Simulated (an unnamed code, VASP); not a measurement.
One calculation of Al3InSb4, two programs

```
Al In Sb
1.0
     4.08459    0.00000    0.00000
     0.00000    4.08459    0.00000
     0.00000    0.00000   11.55297
Al In Sb
3 1 4
Direct
  0.50000 0.50000 0.25000
  0.00000 0.00000 0.50000
  0.50000 0.50000 0.75000
  0.00000 0.00000 0.00000
  0.50000 0.00000 0.62500
  0.00000 0.50000 0.87500
  0.50000 0.00000 0.12500
  0.00000 0.50000 0.37500
```

Alike in both runs: task relaxation of cell and atoms; functional PBE; k mesh 4 × 4 × 2; occupations gaussian, width 0.1 eV; no spin polarisation.

|  | VASP | unnamed code |
| --- | --- | --- |
| version | VASP 6.6.1 | unnamed code |
| potentials or method | VASP PAW PBE potentials, release 64 (Al, In_d, Sb), cutoff 500 eV | scalar-relativistic, plane waves, PAW |
| valence electrons in the cell | 42 | 82 |

|  | VASP | unnamed code | unnamed code less VASP |
| --- | --- | --- | --- |
| gap on the k mesh at the Fermi level, each at its own relaxed structure (eV) | 0.72 | 0.75 | +0.026 |
| relaxed volume (Å³/atom) | 31.74 | 31.57 | -0.170 |
| relaxed length of the cell vector where the two differ most in proportion (Å) | 4.504 | 4.492 | -0.0127 |

VASP's potentials hold 42 valence electrons a cell and the unnamed code's 82, so a difference there can come from the potentials and not from the codes.

Spin-orbit coupling is off throughout. Noted on VASP's run: the volume moved by over 15 %.

How long it took:

- unnamed code: 73 s of wall time on 1 thread of an Arm Neoverse V2, started by `dft run input.yaml --threads 1 --pin off --max-ram 2560MiB --backend cpu --events-out ev --progress --plain --runs-dir out`.

Each run was timed once on a host shared with other jobs, which can slow it. The unnamed code's time covers its whole relaxation, of 7 steps. The unnamed code was a development build.
